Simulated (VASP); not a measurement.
Write the native input for VASP 6.6.1 that does the following.

```yaml
Task: single point
Functional: PBEsol
Potentials_or_basis: VASP PAW PBE potentials, release 64 (Na_pv, Cl)
Cutoff: 500 eV
k_mesh: 6 × 6 × 4
Occupations: gaussian, width 0.02 eV
Spin: no spin polarisation
Dipole_correction: no
Further_INCAR_settings: ALGO = Normal; EDIFF = 1e-06; NBANDS = 22
```

The structure of NaCl lies in POSCAR:

```
NaCl
1.0
   -3.9215619901      0.0000000000      0.0000000000
    0.0000000000     -3.9215619901      0.0000000000
    0.0000000000      0.0000000000      5.6700219325
Na Cl
2 2
Direct
    0.0000000000      0.0000000000      0.0000000000
    0.5000000000      0.5000000000      0.5000000000
    0.5000000000      0.5000000000      0.0000000000
    0.0000000000      0.0000000000      0.5000000000
```

The input as run:

INCAR

```
SYSTEM = NaCl
  PREC = Accurate
  ENCUT = 500
  EDIFF = 1E-6
  ISMEAR = 0
  SIGMA = 0.02
  LREAL = .FALSE.
  LASPH = .TRUE.
  NELM = 120
  ALGO = Normal
  ISIF = 2
  LWAVE = .FALSE.
  LCHARG = .FALSE.
  GGA = PS
  NBANDS = 22
  GGA_COMPAT = .FALSE.
```

KPOINTS

```
Automatic mesh
0
G
  6 6 4
  0 0 0
```

Potentials or basis: VASP PAW PBE potentials, release 64 (Na_pv, Cl).

Run with:

```sh
$ cat potpaw_PBE.64/Na_pv/POTCAR potpaw_PBE.64/Cl/POTCAR > POTCAR
$ mpirun -np 1 vasp_std > vasp.out
```

Results of the run:

```yaml
Pressure: 0.3 GPa
Band_gap_on_the_k_mesh: 5.03 eV
```

Caveat: the PAW data sets were made with another functional, which shifts forces and pressure a little.

It used 36 s of CPU time on 1 thread of Intel Xeon 8481C, on a shared host.
